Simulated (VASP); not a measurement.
# Ga2PtCl4 (R-3m) in VASP: single point with PBE

Aim: the single point of Ga2PtCl4 with PBE.

Program: VASP 6.6.1. These are calculated values, not measurements. Logs are shortened: lines on timing, memory, paths and dates and some standing lists are left out, and cuts for length are marked.

## 1. The cell of the first run

The structure is trigonal, space group R-3m (No. 166). The conventional cell has a = 5.513 Å, b = 5.513 Å, c = 20.290 Å, α = 90.00°, β = 90.00°, γ = 120.00°. Within 3.3 Å of Ga (site symmetry 3m) lie 1 Pt at 2.53 Å and 3 Cl at 3.30 Å. Within 3.3 Å of Pt (site symmetry -3m) lie 2 Ga at 2.53 Å and 6 Cl at 2.76 Å. Within 3.8 Å of Cl (site symmetry 2/m) lie 6 Cl at 2.76 to 3.74 Å and 2 Pt at 2.76 Å and 4 Ga at 3.74 Å. Cl (site symmetry -3m) has 6 Ga at 3.30 Å and 6 Cl at 3.74 Å within 4.3 Å.

The cell was generated, and may not be a known phase.

## 2. Single point, PBE

Contents of INCAR:

```
SYSTEM = Ga2PtCl4
PREC = Accurate
ENCUT = 500
EDIFF = 1E-6
ISMEAR = 0
SIGMA = 0.15
LREAL = .FALSE.
LASPH = .TRUE.
NELM = 120
ALGO = Normal
ISIF = 2
LWAVE = .FALSE.
LCHARG = .TRUE.
GGA = PE
LELF = .TRUE.
LVHAR = .TRUE.
NBANDS = 41
GGA_COMPAT = .FALSE.
```

Contents of KPOINTS:

```
Automatic mesh
0
G
  3 3 3
  0 0 0
```

Contents of POSCAR:

```
Ga2PtCl4
1.0
    2.7566438361      1.5915490608      6.7633609752
   -2.7566438361      1.5915490608      6.7633609752
    0.0000000000     -3.1830981216      6.7633609752
Ga Pt Cl
2 1 4
Direct
    0.3754078241      0.3754078241      0.3754078241
    0.6245921759      0.6245921759      0.6245921759
    0.5000000000      0.5000000000      0.5000000000
    0.0000000000      0.0000000000      0.5000000000
    0.5000000000      0.0000000000      0.0000000000
    0.0000000000      0.5000000000      0.0000000000
    0.0000000000      0.0000000000      0.0000000000
```

Potentials or basis: VASP PAW PBE potentials, release 64 (Ga_d, Pt, Cl).

Started as:

```sh
> cat potpaw_PBE.64/Ga_d/POTCAR potpaw_PBE.64/Pt/POTCAR potpaw_PBE.64/Cl/POTCAR > POTCAR
> mpirun -np 1 vasp_std > vasp.out
```

OUTCAR:

```text
SYSTEM = Ga2PtCl4
   PREC = Accurate
   ENCUT = 500
   EDIFF = 1E-6
   ISMEAR = 0
   LREAL = .FALSE.
   LASPH = .TRUE.
   NELM = 120
   ISIF = 2
   GGA = PE

 ion  position               nearest neighbor table
   1  0.375  0.375  0.375-   3 2.53
   2  0.625  0.625  0.625-   3 2.53
   3  0.500  0.500  0.500-   1 2.53   2 2.53   5 2.76   6 2.76   5 2.76   6 2.76   4 2.76   4 2.76

   4  0.000  0.000  0.500-   3 2.76   3 2.76
   5  0.500  0.000  0.000-   3 2.76   3 2.76
   6  0.000  0.500  0.000-   3 2.76   3 2.76
   7  0.000  0.000  0.000-

  LATTYP: Found a trigonal (rhomboedric) cell.
 ALAT       =     7.4749692530
 COS(alpha) =     0.7279977538

  Lattice vectors:

 A1 = (   2.7566438361,   1.5915490608,   6.7633609752)
 A2 = (  -2.7566438361,   1.5915490608,   6.7633609752)
 A3 = (   0.0000000000,  -3.1830981216,   6.7633609752)

Analysis of symmetry for initial positions (statically):
=====================================================================
 Subroutine PRICEL returns:
 Original cell was already a primitive cell.

 Routine SETGRP: Setting up the symmetry group for a
 trigonal (rhombohedral) supercell.

 Subroutine GETGRP returns: Found 12 space group operations
 (whereof 12 operations were pure point group operations)
 out of a pool of 12 trial point group operations.

The static configuration has the point symmetry D_3d.

Analysis of symmetry for dynamics (positions and initial velocities):
=====================================================================
 Subroutine PRICEL returns:
 Original cell was already a primitive cell.

 Routine SETGRP: Setting up the symmetry group for a
 trigonal (rhombohedral) supercell.

 Subroutine GETGRP returns: Found 12 space group operations
 (whereof 12 operations were pure point group operations)
 out of a pool of 12 trial point group operations.

The dynamic configuration has the point symmetry D_3d.

 Subroutine INISYM returns: Found 12 space group operations
 (whereof 12 operations are pure point group operations),
 and found     1 'primitive' translations

----------------------------------------------------------------------------------------

                                     Primitive cell

  volume of cell :     178.0387

  direct lattice vectors                    reciprocal lattice vectors
[... 80 lines left out ...]
   EDIFFG = 0.1E-04   stopping-criterion for IOM
   NSW    =      0    number of steps for IOM
   IBRION =     -1    ionic relax: 0-MD 1-quasi-New 2-CG
   NFREE  =      0    steps in history (QN), initial steepest desc. (CG)
   ISIF   =      2    stress and relaxation
   ISYM   =      2    0-nonsym 1-usesym 2-fastsym
   POTIM  = 0.5000    time-step for ionic-motion
   TEBEG  =    0.0;   TEEND  =   0.0 temperature during run
   PSTRESS=    0.0 pullay stress
   NELECT =      64.0000    total number of electrons
   NUPDOWN=      -1.0000    fix difference up-down
   EMIN   =  10.00;   EMAX   =-10.00  energy-range for DOS
   EFERMI =   0.00;   METHOD = LEGACY
   ISMEAR =     0;   SIGMA  =   0.15  broadening in eV -4-tet -1-fermi 0-gaus
   EFERMI_NEDOS =   21; number of points for ismear=-14 and -15
   IALGO  =     38    algorithm
   IMIX   =      4    mixing-type and parameters
     AMIX     =   0.40;   BMIX     =  1.00
     AMIX_MAG =   1.60;   BMIX_MAG =  1.00
  volume/ion in A,a.u.               =      25.43       171.64
  Fermi-wavevector in a.u.,A,eV,Ry     =   1.164028  2.199693 18.435357  1.354961
  Thomas-Fermi vector in A             =   2.300571
   LORBIT       =      0    0 simple, 1 ext, 2 COOP (PROOUT), +10 PAW based schemes
   GGA     = PE    functional components
   LHFCALC =     F    Hartree Fock is set to
   AEXX    =    0.0000 exact exchange contribution
   IVDW    =     0    specifies the selected vdW correction
   LEPSILON=     F    determine dielectric tensor
   LRPA    =     F    only Hartree local field effects (RPA)
 non-spin polarized calculation
 Gauss-broadening in eV      SIGMA  =   0.15
  energy-cutoff  :      500.00
  volume of cell :      178.04
 maximum number of plane-waves:      4529
 NGX is ok and might be reduce to    54

 number of electron      64.0000000 magnetization

 Free energy of the ion-electron system (eV)
  ---------------------------------------------------
  ext. energy  EPLUGINS =         0.00000000
  ---------------------------------------------------
  free energy    TOTEN  =       -18.59968516 eV

  energy without entropy =      -18.53373428  energy(sigma->0) =      -18.56670972

 E-fermi :   2.2886     XC(G=0):  -8.8951

 val. band max:        2.2655963157   @ k =   0.3333   0.3333   0.3333
 cond. band min:       2.8284572748   @ k =   0.3333   0.3333   0.3333
 fundamental gap:      0.5628609590
 Fermi energy:         2.2886021734

 k-point     1 :       0.0000    0.0000    0.0000
  band No.  band energies     occupation
      1     -13.8706      2.00000
      2     -12.3731      2.00000
      3     -12.3731      2.00000
      4     -12.3654      2.00000
      5     -12.3654      2.00000
      6     -12.3587      2.00000
[... 253 lines left out ...]
     40       7.7863      0.00000
     41      10.0479      0.00000

------------------------ aborting loop because EDIFF is reached ----------------------------------------

  FORCE on cell =-STRESS in cart. coord.  units (eV):
  Direction    XX          YY          ZZ          XY          YZ          ZX
  --------------------------------------------------------------------------------------
  -------------------------------------------------------------------------------------
  Total       -0.0648091     -0.0648091      0.9056399      0.0000000     -0.0000000      0.0000000
  in kB       -0.5832194     -0.5832194      8.1498873      0.0000000     -0.0000000      0.0000000
  external PRESSURE =       2.3278162 kB  Pullay stress =       0.0000000 kB

 VOLUME and BASIS-vectors are now :
 -----------------------------------------------------------------------------
  energy-cutoff  :      500.00
  volume of cell :      178.04
      direct lattice vectors                 reciprocal lattice vectors
     2.756643836  1.591549061  6.763360975     0.181379979  0.104719779  0.049285161
    -2.756643836  1.591549061  6.763360975    -0.181379979  0.104719779  0.049285161
     0.000000000 -3.183098122  6.763360975     0.000000000 -0.209439559  0.049285161

 POSITION                                       TOTAL-FORCE (eV/Angst)
 -----------------------------------------------------------------------------------
      0.00000      0.00000      7.61706        -0.000000      0.000000     -0.053783
      0.00000      0.00000     12.67303        -0.000000     -0.000000      0.053783
      0.00000      0.00000     10.14504         0.000000     -0.000000      0.000000
      0.00000     -1.59155      3.38168        -0.000000     -0.000000      0.000000
      1.37832      0.79577      3.38168        -0.000000     -0.000000      0.000000
     -1.37832      0.79577      3.38168        -0.000000     -0.000000      0.000000
      0.00000      0.00000      0.00000        -0.000000     -0.000000      0.000000
 -----------------------------------------------------------------------------------
    total drift:                                0.000000     -0.000000      0.000000

  FREE ENERGIE OF THE ION-ELECTRON SYSTEM (eV)
  ---------------------------------------------------
  free  energy   TOTEN  =       -18.5996851583 eV

  energy  without entropy=      -18.5337342760  energy(sigma->0) =      -18.56670972
```

It took 3 min on 1 thread of Intel Xeon 8481C, shared host; peak memory 0.4 GiB.

What came out:

```
Free energy            : -18.5997 eV
Pressure               : 0.2 GPa
Largest force          : 0.054 eV/Å
Band gap on the k mesh : zero (bands 32 and 33 overlap by 0.08 eV)
```

Forces on the atoms (eV/Å):
```
Ga   0.000  0.000 -0.054
Ga   0.000  0.000  0.054
Pt   0.000  0.000  0.000
Cl   0.000  0.000  0.000
Cl   0.000  0.000  0.000
Cl   0.000  0.000  0.000
Cl   0.000  0.000  0.000
```

Stress tensor (GPa, compression positive):
```
-0.06  0.00  0.00
 0.00 -0.06  0.00
 0.00  0.00  0.81
```

Levels at points of the mesh, in eV from the Fermi level:
```csv
k point,band 29,band 30,band 31,band 32,band 33,band 34,band 35,band 36
"(0.00, 0.00, 0.00)",-1.71,-1.32,-0.87,-0.70,0.54,0.54,2.06,2.06
```

Caveat: the k points lie up to 0.45 Å⁻¹ apart; spin-orbit coupling is left out, which moves the levels of the heavy elements.

The gap in the log of VASP goes by the Fermi energy; the results here count the filled bands.